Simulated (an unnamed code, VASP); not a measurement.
# One calculation of Li2Se, two programs

POSCAR

```
Li2Se
1.0
    0.0000000000      3.0024997683      3.0024997683
    3.0024997683      0.0000000000      3.0024997683
    3.0024997683      3.0024997683      0.0000000000
Li Se
2 1
Direct
    0.2500000000      0.2500000000      0.2500000000
    0.7500000000      0.7500000000      0.7500000000
    0.0000000000      0.0000000000      0.0000000000
```

Contents of INCAR.step1:

```
PREC = Accurate
ENCUT = 650
EDIFF = 1E-5
ISMEAR = 0
SIGMA = 0.05
LREAL = False
LASPH = True
NELM = 120
ALGO = Normal
ISIF = 2
LWAVE = True
LCHARG = False
NBANDS = 13
GGA = PE
GGA_COMPAT = False
```

The input INCAR.step2:

```
PREC = Accurate
ENCUT = 650
EDIFF = 1E-6
ISMEAR = 0
SIGMA = 0.05
LREAL = False
LASPH = True
NELM = 120
ALGO = Normal
ISIF = 2
LWAVE = False
LCHARG = False
GGA = PE
LHFCALC = True
AEXX = 0.4
PRECFOCK = Normal
NBANDS = 13
ISTART = 1
GGA_COMPAT = False
```

The input KPOINTS:

```
regular mesh
0
Gamma
  4 4 4
```

Input for the unnamed code:

```yaml
crystal:
  lattice:
    - [0.0, 3.0024997683, 3.0024997683]
    - [3.0024997683, 0.0, 3.0024997683]
    - [3.0024997683, 3.0024997683, 0.0]
  atoms:
    - { symbol: Li, position: [0.25, 0.25, 0.25] }
    - { symbol: Li, position: [0.75, 0.75, 0.75] }
    - { symbol: Se, position: [0.0, 0.0, 0.0] }
basis:
  ecutwfc: 420
  ecutrho_ratio: 4
kpoints:
  mp_grid: { grid: [4, 4, 4] }
hamiltonian:
  xc: { exchange: pbe, correlation: pbe, exx: { coeff: 0.4 } }
scf:
  occupations: { method: gaussian, width: 0.05 }
  n_extra_bands: 10
output:
  forces: true
  stress: true
  eigenvalues: true
  populations: true
  dos: { projected: true, de: 0.02 }
```

Alike in both runs: task single point; functional PBE-based global hybrid with a share of 0.4 of exact exchange; k mesh 4 × 4 × 4; occupations gaussian, width 0.05 eV; no spin polarisation.

```csv
,VASP,unnamed code
version,VASP 6.6.1,unnamed code
potentials or method,"VASP PAW PBE potentials, release 64 (Li_sv, Se)","scalar-relativistic, plane waves, PAW"
plane-wave cutoff (eV),650,420
valence electrons in the cell,12,22
```

VASP gave:

- gap on the k mesh at the Fermi level (eV): 5.50
- least direct gap on the mesh (eV): 6.09
- pressure (GPa): -1.3

Q: What did the unnamed code give for the same quantities?

A: gap on the k mesh at the Fermi level (eV): 5.44; least direct gap on the mesh (eV): 6.03; pressure (GPa): -0.9.

VASP's potentials were made for PBE, not for PBE-based global hybrid. With one functional, cell and mesh, what is left measures potentials, basis and numerics. VASP's potentials hold 12 valence electrons a cell and the unnamed code's 22, so a difference there can come from the potentials and not from the codes. The unnamed code's warnings: stress exchange threshold loose, stress scf threshold loose.

The k mesh is coarse, so the values compare programs but aren't converged.

Cost of the runs:

|  | unnamed code | VASP |
| --- | --- | --- |
| wall time | 6.6 s | not given |
| run on | 4 threads | 1 core |
| processor | Arm Neoverse V1 | AMD EPYC 9R45 (Zen 5) |
| launch command | `dft run input.yaml --threads 4 --pin off --max-ram 8192MiB --backend cpu --events-out ev --progress --plain --runs-dir out` | `mpirun -np 1 vasp_std > vasp.out` |

Each time is that of a single run on a host shared with other jobs, which can slow it. A run may also have computed things that aren't shown. The unnamed code was a development build.
